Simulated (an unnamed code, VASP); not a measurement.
One calculation of CdS, two programs

The input POSCAR:

```
CdS
1.0
    0.0000000000      2.9392148365      2.7922540947
    2.9392148365      0.0000000000      2.7922540947
    2.9392148365      2.9392148365      0.0000000000
Cd S
1 1
Direct
    0.0000000000      0.0000000000      0.0000000000
    0.2500000000      0.2500000000      0.2500000000
```

INCAR.step1

```
PREC = Accurate
ENCUT = 520
EDIFF = 1E-5
ISMEAR = 0
SIGMA = 0.01
LREAL = False
LASPH = True
NELM = 100
ALGO = Normal
ISIF = 2
LWAVE = True
LCHARG = False
GGA = PE
NBANDS = 16
KPAR = 4
```

The input INCAR.step2:

```
PREC = Accurate
ENCUT = 520
EDIFF = 1E-6
ISMEAR = 0
SIGMA = 0.01
LREAL = False
LASPH = True
NELM = 100
ALGO = Normal
ISIF = 2
LWAVE = False
LCHARG = False
GGA = PE
LHFCALC = True
HFSCREEN = 0.2079
PRECFOCK = Normal
ISTART = 1
NBANDS = 16
KPAR = 4
```

KPOINTS

```
Automatic mesh
0
Gamma
  6 6 6
```

Input for the unnamed code:

```yaml
crystal:
  lattice:
    - [0.0, 2.9392148365, 2.7922540947]
    - [2.9392148365, 0.0, 2.7922540947]
    - [2.9392148365, 2.9392148365, 0.0]
  atoms:
    - { symbol: Cd, position: [0.0, 0.0, 0.0] }
    - { symbol: S, position: [0.25, 0.25, 0.25] }
kpoints:
  mp_grid: { grid: [6, 6, 6] }
  band_path:
    path:
      - [0.0, 0.0, 0.0]
      - [-0.5, -0.5, 0.0]
      - [-0.375, -0.375, 0.25]
      - [-0.375, 0.0, 0.375]
      - [0.0, 0.0, 0.5]
      - [-0.5, -0.25, 0.25]
    npoints: 1
hamiltonian:
  xc: hse06
scf:
  occupations: { method: fixed }
  n_extra_bands: 4
output:
  forces: true
  stress: true
  eigenvalues: true
  write_density: true
  write_potential: true
  elf: true
  volumetric_format: npy
```

Change from the starting cell: uniaxial_z strain -5.0%.

Alike in both runs: task single point; functional HSE06; k mesh 6 × 6 × 6; no spin polarisation.

|  | VASP | unnamed code |
| --- | --- | --- |
| version | VASP 6.6.1 | unnamed code |
| potentials or method | VASP PAW PBE potentials, release 64 (Cd, S) | plane waves, PAW |
| plane-wave cutoff (eV) | 520 | 420 |
| occupations | gaussian, width 0.01 eV | fixed |
| valence electrons in the cell | 18 | 26 |

VASP gave:

| Item | Value |
| --- | --- |
| gap on the k mesh at the Fermi level (eV) | 2.14 |
| pressure (GPa) | 4.0 |
| traceless stress, the component that is largest in VASP (GPa) | 0.48 |

Task: What did the unnamed code give for the same quantities?

Result: gap on the k mesh at the Fermi level (eV): 2.13; pressure (GPa): 3.6; traceless stress, the component that is largest in VASP (GPa): 0.50.

VASP's potentials hold 18 valence electrons a cell and the unnamed code's 26, so a difference there can come from the potentials and not from the codes. The unnamed code's warnings: stress exchange threshold loose, stress scf threshold loose.

Cost of the runs:

|  | unnamed code | VASP |
| --- | --- | --- |
| wall time | 166 s | not given |
| run on | 2 threads | 4 cores (one MPI rank each) |
| processor | not recorded | AMD EPYC 7R43 (Zen 3) |
| launch command | `dft run input.yaml --threads 2 --pin off --max-ram 2211MiB --backend cpu --events-out ev --progress --plain --runs-dir out` | `mpirun -np 4 vasp_std > vasp.out` |

Each time is that of a single run on a host shared with other jobs, which can slow it. A run may also have computed things that aren't shown. The unnamed code was a development build. These times show the scale of the cost.
